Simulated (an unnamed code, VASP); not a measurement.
## Two plane-wave programs on F

```xyz
8
Lattice="3.5398 -0.0379 -0.0481 -0.1034 6.4710 -0.0067 -0.1797 -0.1623 6.3193" Properties=species:S:1:pos:R:3 pbc="T T T"
F     1.9232    4.0317    5.2455
F     0.0718    4.6960    1.4792
F     0.2230    0.3263    4.6885
F     1.9188    1.8605    2.2516
F     1.3379    4.4103    4.0128
F     3.0336    5.9445    1.5759
F     3.1848    1.5748    4.7852
F     1.3335    2.2391    1.0189
```

Change from the starting cell: the structure that the rattled cell fell into.

Alike in both runs: functional PBE; dispersion D3(BJ); k mesh 6 × 4 × 4; occupations gaussian, width 0.02 eV; no spin polarisation.

The unnamed code relaxed the structure, and its values are those at the end. VASP's run is a single point on that final structure, the one shown.

```csv
,VASP,unnamed code
version,VASP 6.6.1,unnamed code
potentials or method,"VASP PAW PBE potentials, release 64 (F)","scalar-relativistic, plane waves, PAW"
plane-wave cutoff (eV),520,420
valence electrons in the cell,56,56
```

```csv
,VASP,unnamed code,unnamed code less VASP
gap on the k mesh at the Fermi level (eV),3.09,3.16,+0.066
least direct gap on the mesh (eV),3.09,3.16,+0.066
pressure (GPa),0.3,0.0,-0.29
rms of the force components (eV/Å),0.215,0.002,-0.2123
```

One of these differences is far larger than is usual between the two programs; its cause wasn't traced.

How long it took:

- unnamed code: 6.4 min of wall time on 1 thread of an Arm Neoverse V1, started by `dft run input.yaml --threads 1 --pin off --max-ram 2560MiB --backend cpu --events-out ev --progress --plain --runs-dir out`.

Each time is that of a single run on a host shared with other jobs, which can slow it. The unnamed code's time covers its whole relaxation, of 27 steps. The unnamed code was a development build. These times show the scale of the cost.
